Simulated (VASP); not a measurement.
CO: relaxation of cell and atoms with PBE

CO:

```xyz
4
Lattice="4.4691 0.0000 0.0000 -2.2345 3.8704 0.0000 0.0000 0.0000 7.7641" Properties=species:S:1:pos:R:3 pbc="T T T"
C     0.0000    2.5802    0.9159
C     2.2345    1.2901    4.7979
O     0.0000    2.5802    2.0508
O     2.2345    1.2901    5.9329
```

```json
{
 "Program": "VASP 6.6.1",
 "Task": "relaxation of cell and atoms",
 "Functional": "PBE",
 "Potentials or basis": "VASP PAW PBE potentials, release 64 (C, O)",
 "Cutoff": "600 eV",
 "k mesh": "6 × 6 × 4",
 "Occupations": "gaussian, width 0.02 eV",
 "Spin": "no spin polarisation",
 "Dipole correction": "no",
 "Further INCAR settings": "ALGO = Normal; EDIFF = 1e-07; IBRION = 2; EDIFFG = -0.01; NSW = 100; ISIF = 3"
}
```

```json
{
 "Relaxed volume": "28.68 Å³/atom",
 "Relaxed cell": "a = 4.261 Å, b = 4.261 Å, c = 7.296 Å, α = 90.00°, β = 90.00°, γ = 120.00°",
 "Space group after relaxing (to 0.1 Å)": "P6_3mc (No. 186)",
 "Energy gained by relaxing": "4.6 meV/atom",
 "Ionic steps": "23",
 "Pressure after relaxing": "0.0 GPa",
 "Largest force after relaxing": "0.006 eV/Å",
 "Band gap on the k mesh": "6.10 eV (least direct gap 6.13 eV)"
}
```

Forces on the atoms (eV/Å):
```
C    0.000  0.000  0.006
C    0.000  0.000  0.006
O    0.000  0.000 -0.006
O    0.000  0.000 -0.006
```

The path:
```
step  energy change (eV)  largest force (eV/Å)  pressure (GPa)  volume (Å³)
   1              0.0000                0.9182            0.69       134.30
   2              1.0420                8.4159           -8.32       137.09
   3             -0.0065                0.2027           -0.32       134.49
   4             -0.0070                0.0313           -0.17       134.45
   5             -0.0070                0.0135           -0.13       134.44
   6             -0.0070                0.0269           -0.11       134.44
   7             -0.0073                0.0265           -0.11       134.04
   8             -0.0084                0.0270           -0.11       132.84
   9             -0.0104                0.0348           -0.10       130.46
  10             -0.0140                0.0773           -0.03       125.80
  11             -0.0176                0.2744            0.26       116.80
  12             -0.0177                0.2534            0.24       116.72
  13             -0.0180                0.1898            0.17       116.47
  14             -0.0184                0.0640            0.05       115.97
  15             -0.0181                0.1827           -0.19       114.98
  16             -0.0184                0.0151           -0.03       115.65
  17             -0.0184                0.0154           -0.03       115.63
  18             -0.0184                0.0163           -0.03       115.58
  19             -0.0184                0.0179           -0.03       115.46
  20             -0.0184                0.0202           -0.03       115.23
  21             -0.0184                0.0255           -0.02       114.78
  22             -0.0184                0.0378            0.04       114.60
  23             -0.0184                0.0058            0.00       114.72
```

Final structure:
```yaml
crystal:
  lattice:
    - [4.26101, 0.00000, 0.00000]
    - [-2.13050, 3.69014, 0.00000]
    - [0.00000, 0.00000, 7.29620]
  atoms:
    - { symbol: C, position: [0.33333, 0.66667, 0.11275] }
    - { symbol: C, position: [0.66667, 0.33333, 0.61275] }
    - { symbol: O, position: [0.33333, 0.66667, 0.26935] }
    - { symbol: O, position: [0.66667, 0.33333, 0.76935] }
```

Levels at points of the mesh, in eV from the valence-band top:
```csv
k point,band 7,band 8,band 9,band 10,band 11,band 12,band 13,band 14
"(0.00, 0.00, 0.00)",-2.76,-2.76,-0.75,-0.02,6.94,6.94,7.28,7.28
"(0.50, 0.00, 0.00)",-2.89,-2.79,-0.25,-0.03,6.10,6.50,6.66,7.27
"(0.00, 0.00, 0.50)",-2.79,-2.79,-0.38,-0.38,7.10,7.10,7.10,7.10
"(0.50, 0.00, 0.50)",-2.84,-2.84,-0.15,-0.15,6.31,6.31,6.95,6.95
```

It took 11 min on 1 thread of Oxide Virtual Turin-like Processor, on a shared host, peak memory 0.26 GiB.

Caveat: this functional lacks dispersion, which holds the molecules together, so the pressure and a relaxed volume are unreliable. A k mesh can miss the band edges.
